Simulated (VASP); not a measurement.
A run of VASP 6.6.1 is set up as follows.

POSCAR

```
TiSi12N16
1.0
    7.6633883300      0.0000000000      0.0000000000
   -3.8316941700      6.6366889800      0.0000000000
    0.0000000000      0.0000000000      5.8522780000
Si N Ti
12 16 1
Direct
    0.2321389700      0.8224569000      0.3768739300
    0.4021833300      0.2296253100      0.1291755500
    0.8273796500      0.5960856100      0.1274008500
    0.1748218500      0.4076681600      0.3774673900
    0.5906100400      0.7666664800      0.3743788800
    0.7676510500      0.1708015700      0.1275686100
    0.2299889800      0.8259887900      0.8710503800
    0.4068889100      0.2300223700      0.6243101600
    0.8227119700      0.5889283500      0.6211557400
    0.1705429000      0.4010927100      0.8713098800
    0.5958485800      0.7672351200      0.8694885400
    0.7654530200      0.1742744400      0.6218015200
    0.3325491700      0.6650677300      0.3723862200
    0.6649543600      0.3316421900      0.1269915500
    0.9705282100      0.6627147500      0.3775077100
    0.2867098600      0.9652800700      0.1268386700
    0.6748204800      0.7074041400      0.1245742900
    0.3313797800      0.3028803000      0.3806635000
    0.0323652300      0.3229791700      0.1266328100
    0.6913685100      0.0264328700      0.3769273500
    0.3328895900      0.6652928100      0.8716694500
    0.6649495200      0.3315646700      0.6262590500
    0.9652890500      0.6735429600      0.8718627400
    0.3063091800      0.9703051000      0.6216945800
    0.6660286100      0.6935663600      0.6178395000
    0.3225173200      0.2890832300      0.8742405100
    0.0271463900      0.3337437700      0.6213066600
    0.7108302900      0.0315149600      0.8718389600
   -0.0014607100     -0.0019333600     -0.0007949000
```

File INCAR.step1:

```
SYSTEM = TiSi12N16
PREC = Accurate ; ENCUT = 520
EDIFF = 1E-5 ; ISMEAR = -1
SIGMA = 0.01 ; LREAL = Auto
LASPH = .TRUE. ; NELM = 120
ALGO = Normal ; ISIF = 2
LWAVE = .TRUE. ; LCHARG = .FALSE.
GGA = PE ; NBANDS = 90
GGA_COMPAT = .FALSE. ; ISYM = -1
```

Contents of INCAR.step2:

```
SYSTEM = TiSi12N16
PREC = Accurate ; ENCUT = 520
EDIFF = 1E-6 ; ISMEAR = -1
SIGMA = 0.01 ; LREAL = Auto
LASPH = .TRUE. ; NELM = 120
ALGO = Normal ; ISIF = 2
LWAVE = .FALSE. ; LCHARG = .FALSE.
GGA = PE ; LHFCALC = .TRUE.
HFSCREEN = 0.2079 ; PRECFOCK = Fast
ISTART = 1 ; NBANDS = 90
GGA_COMPAT = .FALSE. ; ISYM = -1
```

Contents of KPOINTS:

```
explicit points
1
Reciprocal
  0.25000000   0.25000000   0.25000000 1
```

Potentials or basis: VASP PAW PBE potentials, release 64 (Si, N, Ti_sv).

The run is started by

```bash
$ cat potpaw_PBE.64/Si/POTCAR potpaw_PBE.64/N/POTCAR potpaw_PBE.64/Ti_sv/POTCAR > POTCAR
$ cp INCAR.step1 INCAR
$ mpirun -np 1 vasp_std > vasp.out
$ cp INCAR.step2 INCAR
$ mpirun -np 1 vasp_std > vasp.out
```

Question: Estimate the largest force.

Answer: 0.085 eV/Å.

Question: Predict the pressure.

Answer: -4.9 GPa.

Forces on the atoms (eV/Å):
```
Si  -0.022 -0.031 -0.061
Si   0.001 -0.064 -0.047
Si  -0.047  0.010 -0.063
Si   0.026 -0.014 -0.060
Si  -0.006  0.020 -0.046
Si   0.054  0.032 -0.057
Si  -0.051 -0.033  0.053
Si   0.005 -0.024  0.042
Si  -0.024  0.014  0.058
Si   0.046 -0.025  0.063
Si  -0.019  0.060  0.043
Si   0.026  0.025  0.060
N    0.004  0.015  0.009
N    0.009 -0.003  0.006
N   -0.051 -0.004  0.029
N    0.081  0.012  0.006
N   -0.036 -0.053  0.000
N    0.052 -0.045 -0.008
N   -0.028  0.057  0.009
N    0.007  0.063  0.017
N   -0.006  0.006 -0.006
N   -0.005 -0.011 -0.009
N    0.025 -0.052 -0.005
N   -0.009 -0.063 -0.015
N   -0.049  0.052  0.013
N    0.043  0.059 -0.005
N    0.045  0.011 -0.034
N   -0.076 -0.013 -0.009
Ti   0.002  0.000  0.014
```

Caveat: the PAW data sets were made with another functional, which shifts forces and pressure a little.

Time and hardware: the HSE06 single point behind this (29 atoms in its input) took 3 min on one MPI rank of Intel Xeon 6975P-C (Granite Rapids). The host was shared with other jobs.
